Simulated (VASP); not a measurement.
# Hf4N2O (I422) in VASP: single point with PBE

Aim: the single point of Hf4N2O with PBE.

All numbers are computed with VASP 6.6.1; they aren't measurements. Logs are shortened: lines on timing, memory, paths and dates and some standing lists are left out, and cuts for length are marked.

## (1) The cell of the first run

It takes space group I422 (No. 97, tetragonal). The conventional cell has a = 6.326 Å, b = 6.326 Å, c = 5.793 Å, α = 90.00°, β = 90.00°, γ = 90.00°. Within 2.8 Å of Hf (site symmetry 2) lie 2 N at 2.07 Å and 2 O at 2.77 Å. N (site symmetry 222) has 4 Hf at 2.07 Å within 2.7 Å. O (site symmetry 422) has 8 Hf at 2.77 Å and 4 N at 3.16 Å within 3.7 Å.

The cell was generated, and may not be a known phase.

## (2) Single point, PBE

INCAR reads:

```
  PREC = Accurate
  ENCUT = 600
  EDIFF = 1E-6
  ISMEAR = 0
  SIGMA = 0.2
  LREAL = False
  LASPH = True
  NELM = 120
  ALGO = Normal
  ISIF = 2
  LWAVE = False
  LCHARG = True
  GGA = PE
  LELF = True
  LVHAR = True
  NBANDS = 37
  GGA_COMPAT = False
```

KPOINTS reads:

```
Automatic mesh
0
Gamma
  4 4 4
```

POSCAR reads:

```
Hf4N2O
1.0
   -3.1628751987      3.1628751987      2.8963180393
    3.1628751987     -3.1628751987      2.8963180393
    3.1628751987      3.1628751987     -2.8963180393
Hf N O
4 2 1
Direct
    0.9146001618      0.0853998382      0.5000000000
    0.0853998382      0.5853998382      0.1707996765
    0.4146001618      0.9146001618      0.8292003235
    0.5853998382      0.4146001618      0.5000000000
    0.5000000000      0.0000000000      0.5000000000
    0.0000000000      0.5000000000      0.5000000000
    0.0000000000      0.0000000000      0.0000000000
```

Potentials or basis: VASP PAW PBE potentials, release 64 (Hf_pv, N, O).

On the command line:

```bash
cat potpaw_PBE.64/Hf_pv/POTCAR potpaw_PBE.64/N/POTCAR potpaw_PBE.64/O/POTCAR > POTCAR
mpirun -np 1 vasp_std > vasp.out
```

OUTCAR:

```text
PREC = Accurate
   ENCUT = 600
   EDIFF = 1E-6
   ISMEAR = 0
   LREAL = False
   LASPH = True
   NELM = 120
   ISIF = 2
   GGA = PE

 ion  position               nearest neighbor table
   1  0.915  0.085  0.500-   5 2.07   6 2.07   7 2.77   7 2.77   4 2.95   4 3.27   4 3.27   2 3.34
                             3 3.34   2 3.34   3 3.34   3 3.57   2 3.57   3 3.57   2 3.57
   2  0.085  0.585  0.171-   6 2.07   5 2.07   7 2.77   7 2.77   3 2.95   3 3.27   3 3.27   4 3.34
                             1 3.34   4 3.34   1 3.34   1 3.57   4 3.57   4 3.57   1 3.57
   3  0.415  0.915  0.829-   5 2.07   6 2.07   7 2.77   7 2.77   2 2.95   2 3.27   2 3.27   4 3.34
                             1 3.34   4 3.34   1 3.34   1 3.57   4 3.57   1 3.57   4 3.57
   4  0.585  0.415  0.500-   5 2.07   6 2.07   7 2.77   7 2.77   1 2.95   1 3.27   1 3.27   2 3.34
                             3 3.34   3 3.34   2 3.34   2 3.57   3 3.57   3 3.57   2 3.57
   5  0.500  0.000  0.500-   3 2.07   2 2.07   1 2.07   4 2.07
   6  0.000  0.500  0.500-   2 2.07   3 2.07   1 2.07   4 2.07
   7  0.000  0.000  0.000-   2 2.77   3 2.77   1 2.77   1 2.77   4 2.77   4 2.77   3 2.77   2 2.77

  LATTYP: Found a body centered tetragonal cell.
 ALAT       =     6.3257503974
 C/A-ratio  =     0.9157231498

  Lattice vectors:

 A1 = (  -3.1628751987,   3.1628751987,   2.8963180393)
 A2 = (   3.1628751987,  -3.1628751987,   2.8963180393)
 A3 = (   3.1628751987,   3.1628751987,  -2.8963180393)

Analysis of symmetry for initial positions (statically):
=====================================================================
 Subroutine PRICEL returns:
 Original cell was already a primitive cell.

 Routine SETGRP: Setting up the symmetry group for a
 body centered tetragonal supercell.

 Subroutine GETGRP returns: Found  8 space group operations
 (whereof  8 operations were pure point group operations)
 out of a pool of 16 trial point group operations.

The static configuration has the point symmetry D_4 .

Analysis of symmetry for dynamics (positions and initial velocities):
=====================================================================
 Subroutine PRICEL returns:
 Original cell was already a primitive cell.

 Routine SETGRP: Setting up the symmetry group for a
 body centered tetragonal supercell.

 Subroutine GETGRP returns: Found  8 space group operations
 (whereof  8 operations were pure point group operations)
 out of a pool of 16 trial point group operations.

The dynamic configuration has the point symmetry D_4 .

 Subroutine INISYM returns: Found  8 space group operations
 (whereof  8 operations are pure point group operations),
 and found     1 'primitive' translations

----------------------------------------------------------------------------------------

                                     Primitive cell

  volume of cell :     115.8965

  direct lattice vectors                    reciprocal lattice vectors
    -3.162875199  3.162875199  2.896318039     0.000000000  0.158084012  0.172632975
     3.162875199 -3.162875199  2.896318039     0.158084012  0.000000000  0.172632975
     3.162875199  3.162875199 -2.896318039     0.158084012  0.158084012  0.000000000

  length of vectors
     5.328810114  5.328810114  5.328810114     0.234078403  0.234078403  0.223564553

  position of ions in fractional coordinates (direct lattice)
     0.914600162  0.085399838  0.500000000
     0.085399838  0.585399838  0.170799677
     0.414600162  0.914600162  0.829200323
     0.585399838  0.414600162  0.500000000
     0.500000000  0.000000000  0.500000000
     0.000000000  0.500000000  0.500000000
     0.000000000  0.000000000  0.000000000

  ion indices of the primitive-cell ions
   primitive index   ion index
                 1           1
                 2           2
                 3           3
                 4           4
                 5           5
                 6           6
                 7           7

----------------------------------------------------------------------------------------

 KPOINTS: Automatic mesh

Automatic generation of k-mesh.
 Grid dimensions read from file:
 generate k-points for:    4    4    4

 Generating k-lattice:

  Cartesian coordinates                     Fractional coordinates (reciprocal lattice)
     0.000000000  0.039521003  0.043158244     0.250000000  0.000000000  0.000000000
     0.039521003  0.000000000  0.043158244     0.000000000  0.250000000  0.000000000
     0.039521003  0.039521003  0.000000000     0.000000000  0.000000000  0.250000000

  Length of vectors
     0.058519601  0.058519601  0.055891138

  Shift w.r.t. Gamma in fractional coordinates (k-lattice)
     0.000000000  0.000000000  0.000000000

 Subroutine IBZKPT returns following result:
 ===========================================

 Found     13 irreducible k-points:

 Following reciprocal coordinates:
            Coordinates               Weight
  0.000000  0.000000  0.000000      1.000000
  0.250000  0.000000 -0.000000      8.000000
  0.500000  0.000000 -0.000000      4.000000
  0.250000  0.250000 -0.000000      8.000000
  0.500000  0.250000 -0.000000     16.000000
 -0.250000  0.250000  0.000000      4.000000
  0.500000  0.500000 -0.000000      2.000000
  0.250000  0.250000  0.250000      2.000000
 -0.250000  0.250000  0.250000      4.000000
  0.500000  0.500000  0.250000      4.000000
 -0.250000  0.500000  0.250000      8.000000
 -0.250000 -0.250000  0.250000      2.000000
  0.500000  0.500000  0.500000      1.000000
   k-points           NKPTS =     13   k-points in BZ     NKDIM =     13   number of bands    NBANDS=     37
   number of dos      NEDOS =    301   number of ions     NIONS =      7
   total plane-waves  NPLWV = 110592
   dimension x,y,z NGX =    48 NGY =   48 NGZ =   48
   dimension x,y,z NGXF=    96 NGYF=   96 NGZF=   96
   ions per type =               4   2   1
   NGX,Y,Z   is equivalent  to a cutoff of  14.97, 14.97, 14.97 a.u.
   NGXF,Y,Z  is equivalent  to a cutoff of  29.95, 29.95, 29.95 a.u.
 SYSTEM =  unknown system
   PREC   = accura    normal or accurate (medium, high low for compatibility)
   ISTART =      0    job   : 0-new  1-cont  2-samecut
   ICHARG =      2    charge: 1-file 2-atom 10-const
   ISPIN  =      1    spin polarized calculation?
   LNONCOLLINEAR =      F non collinear calculations
   LSORBIT =      F    spin-orbit coupling
   LASPH  =      T    aspherical Exc in radial PAW
   ENCUT  =  600.0 eV  44.10 Ry    6.64 a.u.  10.64 10.64 10.64*2*pi/ulx,y,z
   NELM   =    120;   NELMIN=  2; NELMDL= -5     # of ELM steps
   EDIFF  = 0.1E-05   stopping-criterion for ELM
   LREAL  =      F    real-space projection
   EDIFFG = 0.1E-04   stopping-criterion for IOM
   NSW    =      0    number of steps for IOM
   IBRION =     -1    ionic relax: 0-MD 1-quasi-New 2-CG
   NFREE  =      0    steps in history (QN), initial steepest desc. (CG)
   ISIF   =      2    stress and relaxation
   ISYM   =      2    0-nonsym 1-usesym 2-fastsym
   POTIM  = 0.5000    time-step for ionic-motion
   TEBEG  =    0.0;   TEEND  =   0.0 temperature during run
   PSTRESS=    0.0 pullay stress
   NELECT =      56.0000    total number of electrons
   NUPDOWN=      -1.0000    fix difference up-down
   EMIN   =  10.00;   EMAX   =-10.00  energy-range for DOS
   EFERMI =   0.00;   METHOD = LEGACY
   ISMEAR =     0;   SIGMA  =   0.20  broadening in eV -4-tet -1-fermi 0-gaus
   EFERMI_NEDOS =   21; number of points for ismear=-14 and -15
   IALGO  =     38    algorithm
   IMIX   =      4    mixing-type and parameters
     AMIX     =   0.40;   BMIX     =  1.00
     AMIX_MAG =   1.60;   BMIX_MAG =  1.00
  volume/ion in A,a.u.               =      16.56       111.73
  Fermi-wavevector in a.u.,A,eV,Ry     =   1.284638  2.427614 22.453619  1.650294
  Thomas-Fermi vector in A             =   2.416820
   LORBIT       =      0    0 simple, 1 ext, 2 COOP (PROOUT), +10 PAW based schemes
   GGA     = PE    functional components
   LHFCALC =     F    Hartree Fock is set to
   AEXX    =    0.0000 exact exchange contribution
   IVDW    =     0    specifies the selected vdW correction
   LEPSILON=     F    determine dielectric tensor
   LRPA    =     F    only Hartree local field effects (RPA)
 non-spin polarized calculation
 Gauss-broadening in eV      SIGMA  =   0.20
  energy-cutoff  :      600.00
  volume of cell :      115.90
 maximum number of plane-waves:      3907
 NGX is ok and might be reduce to    48

 number of electron      56.0000003 magnetization

 Free energy of the ion-electron system (eV)
  ---------------------------------------------------
  ext. energy  EPLUGINS =         0.00000000
  ---------------------------------------------------
  free energy    TOTEN  =       -65.82217894 eV

  energy without entropy =      -65.70605508  energy(sigma->0) =      -65.76411701

 E-fermi :   5.1743     XC(G=0): -11.0641

 val. band max:        5.1710605170   @ k =  -0.2500   0.2500   0.2500
 cond. band min:       5.2271804276   @ k =  -0.2500   0.5000   0.2500
 fundamental gap:      0.0561199106
 Fermi energy:         5.1742525516

 k-point     1 :       0.0000    0.0000    0.0000
  band No.  band energies     occupation
      1     -26.4715      2.00000
      2     -26.4005      2.00000
      3     -26.2692      2.00000
      4     -26.2692      2.00000
      5     -26.2290      2.00000
      6     -26.1731      2.00000
[... 29 lines left out ...]
     36       7.7292      0.00000
     37       7.9285      0.00000

 k-point     2 :       0.2500    0.0000   -0.0000
  band No.  band energies     occupation
      1     -26.5130      2.00000
      2     -26.4429      2.00000
      3     -26.2989      2.00000
      4     -26.2035      2.00000
      5     -26.1855      2.00000
      6     -26.1623      2.00000
[... 29 lines left out ...]
     36       7.8548      0.00000
     37       8.5100      0.00000
[... 398 lines left out ...]
     36       8.2570      0.00000
     37       8.3689      0.00000

 k-point    13 :       0.5000    0.5000    0.5000
  band No.  band energies     occupation
      1     -26.5954      2.00000
      2     -26.5079      2.00000
      3     -26.2136      2.00000
      4     -26.1968      2.00000
      5     -26.1732      2.00000
      6     -26.1732      2.00000
[... 29 lines left out ...]
     36       7.8564      0.00000
     37       8.5514      0.00000

------------------------ aborting loop because EDIFF is reached ----------------------------------------

  FORCE on cell =-STRESS in cart. coord.  units (eV):
  Direction    XX          YY          ZZ          XY          YZ          ZX
  --------------------------------------------------------------------------------------
  -------------------------------------------------------------------------------------
  Total       -0.8261945     -0.8261945     -0.8608948      0.0000000      0.0000000      0.0000000
  in kB      -11.4214835    -11.4214835    -11.9011884      0.0000000      0.0000000      0.0000000
  external PRESSURE =     -11.5813852 kB  Pullay stress =       0.0000000 kB

 VOLUME and BASIS-vectors are now :
 -----------------------------------------------------------------------------
  energy-cutoff  :      600.00
  volume of cell :      115.90
      direct lattice vectors                 reciprocal lattice vectors
    -3.162875199  3.162875199  2.896318039     0.000000000  0.158084012  0.172632975
     3.162875199 -3.162875199  2.896318039     0.158084012  0.000000000  0.172632975
     3.162875199  3.162875199 -2.896318039     0.158084012  0.158084012  0.000000000

 POSITION                                       TOTAL-FORCE (eV/Angst)
 -----------------------------------------------------------------------------------
     -1.04122      4.20409      1.44816         0.073106     -0.073106     -0.000000
      2.12166     -1.04122      1.44816         0.073106      0.073106     -0.000000
      4.20409      1.04122      1.44816        -0.073106     -0.073106      0.000000
      1.04122      2.12166      1.44816        -0.073106      0.073106     -0.000000
      0.00000      3.16288      0.00000        -0.000000      0.000000     -0.000000
      3.16288      0.00000      0.00000        -0.000000      0.000000     -0.000000
      0.00000      0.00000      0.00000        -0.000000      0.000000     -0.000000
 -----------------------------------------------------------------------------------
    total drift:                               -0.000000      0.000000     -0.000000

  FREE ENERGIE OF THE ION-ELECTRON SYSTEM (eV)
  ---------------------------------------------------
  free  energy   TOTEN  =       -65.8221789412 eV

  energy  without entropy=      -65.7060550750  energy(sigma->0) =      -65.76411701
```

It took 1.7 min on 1 thread of Intel Xeon 8481C, shared host; peak memory 0.35 GiB.

What came out:

* Free energy: -65.8222 eV
* Pressure: -1.2 GPa
* Largest force: 0.103 eV/Å
* Band gap on the k mesh: zero (bands 28 and 29 overlap by 0.68 eV)

Forces in eV/Å, atoms in the order of the input:
```
Hf   0.073 -0.073  0.000
Hf   0.073  0.073  0.000
Hf  -0.073 -0.073  0.000
Hf  -0.073  0.073  0.000
N    0.000  0.000  0.000
N    0.000  0.000  0.000
O    0.000  0.000  0.000
```

Caveat: the k points lie up to 0.37 Å⁻¹ apart, too coarse for converged energies and pressures of a metal; spin-orbit coupling is left out, which moves the levels of the heavy elements.

The gap in the log of VASP goes by the Fermi energy; the results here count the filled bands.